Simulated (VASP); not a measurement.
Br, 2 atoms in the cell. Symmetry: Fd-3m, No. 227, cubic system. Conventional cell: a = 7.003 Å, b = 7.003 Å, c = 7.003 Å, α = 90.00°, β = 90.00°, γ = 90.00°. Br (site symmetry -43m) has 4 Br at 3.03 Å within 4.0 Å. 

| Item | Value |
| --- | --- |
| Program | VASP 6.6.1 |
| Task | single point |
| Functional | PBE |
| Potentials or basis | VASP PAW PBE potentials, release 64 (Br) |
| Cutoff | 520 eV |
| k mesh | 11 × 11 × 11 |
| Occupations | fermi-dirac, width 0.05 eV |
| Spin | no spin polarisation |
| Dipole correction | no |
| Further INCAR settings | ALGO = Normal; EDIFF = 1e-06; NBANDS = 14 |

Potentials or basis: VASP PAW PBE potentials, release 64 (Br).

Run with:

```sh
$ cat potpaw_PBE.64/Br/POTCAR > POTCAR
$ mpirun -np 1 vasp_std > vasp.out
```

Hardware: 1 thread of Intel Xeon 8481C (shared host).

Question: How long does it take, and how much memory?

Answer: Run time: 31 s on 1 thread of Intel Xeon 8481C, on a shared host, peak memory 0.25 GiB. Counts: scf iterations 10, k points 56.
